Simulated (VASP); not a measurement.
# CaSe (P1) in VASP: single point with PBE

Aim: the single point of CaSe with PBE.

All numbers are computed with VASP 6.6.1; they aren't measurements. Logs are shortened: lines on timing, memory, paths and dates and some standing lists are left out, and cuts for length are marked.

**1. The cell of the first run**

The typed cell holds 16 atoms: a = 8.263 Å, b = 8.263 Å, c = 7.163 Å, α = 90.00°, β = 90.00°, γ = 120.00°.

**2. Single point, PBE**

INCAR reads:

```
SYSTEM = CaSe
PREC = Accurate
ENCUT = 520
EDIFF = 1E-7
ISMEAR = -1
SIGMA = 0.052
LREAL = Auto
LASPH = .TRUE.
NELM = 100
ALGO = Normal
ISIF = 2
LWAVE = .FALSE.
LCHARG = .FALSE.
GGA = PE
NBANDS = 78
```

KPOINTS reads:

```
regular mesh
0
G
  3 3 3
  0 0 0
```

POSCAR reads:

```
CaSe
1.0
    8.2633643626      0.0000000000      0.0000000000
   -4.1316821813      7.1562834587      0.0000000000
    0.0000000000      0.0000000000      7.1625031895
Ca Se
8 8
Direct
    0.0095222137      0.0108267092     -0.0001031762
    0.0006846694      0.0060703297      0.4952055037
   -0.0042568266      0.4973345481     -0.0022274336
   -0.0083218182      0.4932435978      0.4852478118
    0.4903360542     -0.0052038185      0.0002867713
    0.5066106186     -0.0014666831      0.4965231995
    0.5020162917      0.4972256927     -0.0090754584
    0.4926396080      0.5017069294      0.4960173707
    0.1667352524      0.3335946674      0.2508314415
    0.3305066630      0.1673463617      0.7513445869
    0.1590278436      0.8293079829      0.2543916494
    0.3302207566      0.6631104018      0.7521968029
    0.6733180774      0.3308648985      0.2487709887
    0.8391925224      0.1680718779      0.7541422122
    0.6715360033      0.8439675475      0.2542590142
    0.8394532394      0.6728523301      0.7532944639
```

Potentials or basis: VASP PAW PBE potentials, release 64 (Ca_sv, Se).

The run is started by

```bash
cat potpaw_PBE.64/Ca_sv/POTCAR potpaw_PBE.64/Se/POTCAR > POTCAR
mpirun -np 1 vasp_std > vasp.out
```

OUTCAR:

```text
SYSTEM = CaSe
   PREC = Accurate
   ENCUT = 520
   EDIFF = 1E-7
   ISMEAR = -1
   LREAL = Auto
   LASPH = .TRUE.
   NELM = 100
   ISIF = 2
   GGA = PE

 ion  position               nearest neighbor table
   1  0.010  0.011  1.000-  10 2.91   9 2.93  14 2.93
   2  0.001  0.006  0.495-  15 2.92   9 2.93  11 2.95  14 2.97
   3  0.996  0.497  0.998-  13 2.93  14 2.93  16 2.95  12 2.97
   4  0.992  0.493  0.485-  13 2.84  11 2.92   9 2.93
   5  0.490  0.995  0.000-  12 2.97  10 2.97
   6  0.507  0.999  0.497-  15 2.87  13 2.97
   7  0.502  0.497  0.991-  10 2.92  16 2.95  12 2.96
   8  0.493  0.502  0.496-   9 2.92  12 2.96
   9  0.167  0.334  0.251-   8 2.92   2 2.93   4 2.93   1 2.93
  10  0.331  0.167  0.751-   1 2.91   7 2.92   5 2.97
  11  0.159  0.829  0.254-   4 2.92   2 2.95
  12  0.330  0.663  0.752-   8 2.96   7 2.96   5 2.97   3 2.97
  13  0.673  0.331  0.249-   4 2.84   3 2.93   6 2.97
  14  0.839  0.168  0.754-   1 2.93   3 2.93   2 2.97
  15  0.672  0.844  0.254-   6 2.87   2 2.92
  16  0.839  0.673  0.753-   3 2.95   7 2.95

  LATTYP: Found a hexagonal cell.
 ALAT       =     8.2633643626
 C/A-ratio  =     0.8667780912

  Lattice vectors:

 A1 = (   8.2633643626,   0.0000000000,   0.0000000000)
 A2 = (  -4.1316821813,   7.1562834587,   0.0000000000)
 A3 = (   0.0000000000,   0.0000000000,   7.1625031895)

Analysis of symmetry for initial positions (statically):
=====================================================================
 Subroutine PRICEL returns:
 Original cell was already a primitive cell.

 Routine SETGRP: Setting up the symmetry group for a
 hexagonal supercell.

 Subroutine GETGRP returns: Found  1 space group operations
 (whereof  1 operations were pure point group operations)
 out of a pool of 24 trial point group operations.

The static configuration has the point symmetry C_1 .

Analysis of symmetry for dynamics (positions and initial velocities):
=====================================================================
 Subroutine PRICEL returns:
 Original cell was already a primitive cell.

 Routine SETGRP: Setting up the symmetry group for a
 hexagonal supercell.

 Subroutine GETGRP returns: Found  1 space group operations
 (whereof  1 operations were pure point group operations)
 out of a pool of 24 trial point group operations.

The dynamic configuration has the point symmetry C_1 .

 Subroutine INISYM returns: Found  1 space group operations
 (whereof  1 operations are pure point group operations),
 and found     1 'primitive' translations

----------------------------------------------------------------------------------------

                                     Primitive cell

  volume of cell :     423.5545

  direct lattice vectors                    reciprocal lattice vectors
     8.263364363  0.000000000  0.000000000     0.121016085  0.069868669  0.000000000
    -4.131682181  7.156283459  0.000000000     0.000000000  0.139737338  0.000000000
     0.000000000  0.000000000  7.162503189     0.000000000  0.000000000  0.139615994

  length of vectors
     8.263364363  8.263364363  7.162503189     0.139737338  0.139737338  0.139615994

  position of ions in fractional coordinates (direct lattice)
     0.009522214  0.010826709  0.999896824
     0.000684669  0.006070330  0.495205504
     0.995743173  0.497334548  0.997772566
     0.991678182  0.493243598  0.485247812
     0.490336054  0.994796181  0.000286771
     0.506610619  0.998533317  0.496523199
[... 8 lines left out ...]
     0.671536003  0.843967548  0.254259014
     0.839453239  0.672852330  0.753294464

  ion indices of the primitive-cell ions
   primitive index   ion index
                 1           1
                 2           2
                 3           3
                 4           4
                 5           5
                 6           6
[... 8 lines left out ...]
                15          15
                16          16

----------------------------------------------------------------------------------------

 KPOINTS: regular mesh

Automatic generation of k-mesh.
 Grid dimensions read from file:
 generate k-points for:    3    3    3

 Generating k-lattice:

  Cartesian coordinates                     Fractional coordinates (reciprocal lattice)
     0.040338695  0.023289556  0.000000000     0.333333333 -0.000000000  0.000000000
     0.000000000  0.046579113  0.000000000     0.000000000  0.333333333  0.000000000
     0.000000000  0.000000000  0.046538665     0.000000000  0.000000000  0.333333333

  Length of vectors
     0.046579113  0.046579113  0.046538665

  Shift w.r.t. Gamma in fractional coordinates (k-lattice)
     0.000000000  0.000000000  0.000000000

 Subroutine IBZKPT returns following result:
 ===========================================

 Found     14 irreducible k-points:

 Following reciprocal coordinates:
            Coordinates               Weight
  0.000000  0.000000  0.000000      1.000000
  0.333333  0.000000  0.000000      2.000000
  0.000000  0.333333  0.000000      2.000000
 -0.333333  0.333333  0.000000      2.000000
  0.333333  0.333333  0.000000      2.000000
  0.000000  0.000000  0.333333      2.000000
  0.333333  0.000000  0.333333      2.000000
  0.000000  0.333333  0.333333      2.000000
 -0.333333  0.333333  0.333333      2.000000
 -0.333333 -0.000000  0.333333      2.000000
  0.000000 -0.333333  0.333333      2.000000
  0.333333 -0.333333  0.333333      2.000000
  0.333333  0.333333  0.333333      2.000000
 -0.333333 -0.333333  0.333333      2.000000
   k-points           NKPTS =     14   k-points in BZ     NKDIM =     14   number of bands    NBANDS=     78
   number of dos      NEDOS =    301   number of ions     NIONS =     16
   total plane-waves  NPLWV = 221184
   dimension x,y,z NGX =    64 NGY =   64 NGZ =   54
   dimension x,y,z NGXF=   128 NGYF=  128 NGZF=  108
   ions per type =               8   8
   NGX,Y,Z   is equivalent  to a cutoff of  12.88, 12.88, 12.53 a.u.
   NGXF,Y,Z  is equivalent  to a cutoff of  25.75, 25.75, 25.07 a.u.
 SYSTEM =  CaSe
   PREC   = accura    normal or accurate (medium, high low for compatibility)
   ISTART =      0    job   : 0-new  1-cont  2-samecut
   ICHARG =      2    charge: 1-file 2-atom 10-const
   ISPIN  =      1    spin polarized calculation?
   LNONCOLLINEAR =      F non collinear calculations
   LSORBIT =      F    spin-orbit coupling
   LASPH  =      T    aspherical Exc in radial PAW
   ENCUT  =  520.0 eV  38.22 Ry    6.18 a.u.  15.36 15.36 13.32*2*pi/ulx,y,z
   NELM   =    100;   NELMIN=  2; NELMDL= -5     # of ELM steps
   EDIFF  = 0.1E-06   stopping-criterion for ELM
   LREAL  =      T    real-space projection
   EDIFFG = 0.1E-05   stopping-criterion for IOM
   NSW    =      0    number of steps for IOM
   IBRION =     -1    ionic relax: 0-MD 1-quasi-New 2-CG
   NFREE  =      0    steps in history (QN), initial steepest desc. (CG)
   ISIF   =      2    stress and relaxation
   ISYM   =      2    0-nonsym 1-usesym 2-fastsym
   POTIM  = 0.5000    time-step for ionic-motion
   TEBEG  =    0.0;   TEEND  =   0.0 temperature during run
   PSTRESS=    0.0 pullay stress
   NELECT =     128.0000    total number of electrons
   NUPDOWN=      -1.0000    fix difference up-down
   EMIN   =  10.00;   EMAX   =-10.00  energy-range for DOS
   EFERMI =   0.00;   METHOD = LEGACY
   ISMEAR =    -1;   SIGMA  =   0.05  broadening in eV -4-tet -1-fermi 0-gaus
   EFERMI_NEDOS =   21; number of points for ismear=-14 and -15
   IALGO  =     38    algorithm
   IMIX   =      4    mixing-type and parameters
     AMIX     =   0.40;   BMIX     =  1.00
     AMIX_MAG =   1.60;   BMIX_MAG =  1.00
  volume/ion in A,a.u.               =      26.47       178.64
  Fermi-wavevector in a.u.,A,eV,Ry     =   1.098605  2.076063 16.421332  1.206934
  Thomas-Fermi vector in A             =   2.234986
   LORBIT       =      0    0 simple, 1 ext, 2 COOP (PROOUT), +10 PAW based schemes
   GGA     = PE    functional components
   LHFCALC =     F    Hartree Fock is set to
   AEXX    =    0.0000 exact exchange contribution
   IVDW    =     0    specifies the selected vdW correction
   LEPSILON=     F    determine dielectric tensor
   LRPA    =     F    only Hartree local field effects (RPA)
 non-spin polarized calculation
  energy-cutoff  :      520.00
  volume of cell :      423.55
 maximum number of plane-waves:     11451
 NGX is ok and might be reduce to    64
   NGX = 31   NGY = 31   NGZ = 27

 number of electron     128.0000001 magnetization

 Free energy of the ion-electron system (eV)
  ---------------------------------------------------
  ext. energy  EPLUGINS =         0.00000000
  ---------------------------------------------------
  free energy    TOTEN  =       -74.59087379 eV

  energy without entropy =      -74.59087379  energy(sigma->0) =      -74.59087379

 E-fermi :   3.5050     XC(G=0):  -9.0378

 val. band max:        2.4073489147   @ k =   0.0000   0.0000   0.0000
 cond. band min:       4.5971408775   @ k =   0.0000   0.0000   0.0000
 fundamental gap:      2.1897919628
 Fermi energy:         3.5049939318

 k-point     1 :       0.0000    0.0000    0.0000
  band No.  band energies     occupation
      1     -37.6673      2.00000
      2     -37.6299      2.00000
      3     -37.6165      2.00000
      4     -37.5926      2.00000
      5     -37.5052      2.00000
      6     -37.4775      2.00000
[... 68 lines left out ...]
     75       6.3055      0.00000
     76       6.3166      0.00000

 k-point     2 :       0.3333    0.0000    0.0000
  band No.  band energies     occupation
      1     -37.6673      2.00000
      2     -37.6299      2.00000
      3     -37.6164      2.00000
      4     -37.5926      2.00000
      5     -37.5052      2.00000
      6     -37.4775      2.00000
[... 68 lines left out ...]
     75       6.5984      0.00000
     76       6.7109      0.00000

 k-point     3 :       0.0000    0.3333    0.0000
  band No.  band energies     occupation
      1     -37.6673      2.00000
      2     -37.6298      2.00000
      3     -37.6165      2.00000
      4     -37.5926      2.00000
      5     -37.5052      2.00000
      6     -37.4775      2.00000
[... 858 lines left out ...]
     75       6.3312      0.00000
     76       6.7921      0.00000

 k-point    14 :      -0.3333   -0.3333    0.3333
  band No.  band energies     occupation
      1     -37.6661      2.00000
      2     -37.6310      2.00000
      3     -37.6145      2.00000
      4     -37.5946      2.00000
      5     -37.5038      2.00000
      6     -37.4741      2.00000
[... 68 lines left out ...]
     75       6.3289      0.00000
     76       6.7861      0.00000
 [bands above 76 left out]

------------------------ aborting loop because EDIFF is reached ----------------------------------------

  FORCE on cell =-STRESS in cart. coord.  units (eV):
  Direction    XX          YY          ZZ          XY          YZ          ZX
  --------------------------------------------------------------------------------------
  -------------------------------------------------------------------------------------
  Total        2.4848238      2.3940747      2.9450823      0.0365571      0.2045530      0.0123231
  in kB        9.3993304      9.0560543     11.1403480      0.1382844      0.7737614      0.0466145
  external PRESSURE =       9.8652442 kB  Pullay stress =       0.0000000 kB

 VOLUME and BASIS-vectors are now :
 -----------------------------------------------------------------------------
  energy-cutoff  :      520.00
  volume of cell :      423.55
      direct lattice vectors                 reciprocal lattice vectors
     8.263364363  0.000000000  0.000000000     0.121016085  0.069868669  0.000000000
    -4.131682181  7.156283459  0.000000000     0.000000000  0.139737338  0.000000000
     0.000000000  0.000000000  7.162503189     0.000000000  0.000000000  0.139615994

 POSITION                                       TOTAL-FORCE (eV/Angst)
 -----------------------------------------------------------------------------------
      0.03395      0.07748      7.16176        -0.157821     -0.328675     -0.026159
     -0.01942      0.04344      3.54691         0.086508     -0.207217      0.301107
      6.17336      3.55907      7.14655         0.068120      0.131675     -0.197486
      6.15667      3.52979      3.47559         0.103321      0.233021      0.690418
     -0.05836      7.11904      0.00205         0.173231      0.020241     -0.061756
      0.06069      7.14579      3.55635        -0.261265      0.021597      0.289820
[... 8 lines left out ...]
      2.06214      6.03967      1.82113         0.021437     -0.368408     -0.282978
      4.15670      4.81512      5.39547        -0.126432     -0.135493     -0.196941
 -----------------------------------------------------------------------------------
    total drift:                                0.003912     -0.000838     -0.038916

  FREE ENERGIE OF THE ION-ELECTRON SYSTEM (eV)
  ---------------------------------------------------
  free  energy   TOTEN  =       -74.5908737913 eV

  energy  without entropy=      -74.5908737911  energy(sigma->0) =      -74.59087379
```

Wall time 6.7 min (1 thread of Intel Xeon 6975P-C (Granite Rapids), shared host); peak memory 0.64 GiB.

What came out:

```yaml
Free_energy: -74.5909 eV
Pressure: 1.0 GPa
Largest_force: 0.736 eV/Å
Band_gap_on_the_k_mesh: 2.19 eV
```

Forces in eV/Å, atoms in the order of the input:
```
Ca  -0.158 -0.329 -0.026
Ca   0.087 -0.207  0.301
Ca   0.068  0.132 -0.197
Ca   0.103  0.233  0.690
Ca   0.173  0.020 -0.062
Ca  -0.261  0.022  0.290
Ca   0.034  0.227  0.238
Ca   0.304  0.079  0.091
Se   0.126  0.150 -0.150
Se   0.246  0.031 -0.191
Se   0.204  0.168 -0.144
Se  -0.003  0.080 -0.129
Se  -0.539 -0.058 -0.082
Se  -0.280 -0.045 -0.150
Se   0.021 -0.368 -0.283
Se  -0.126 -0.135 -0.197
```

Caveat: the atoms stand as in a frame of molecular dynamics; an odd mesh through Γ misses points on the zone boundary, where band edges can lie.
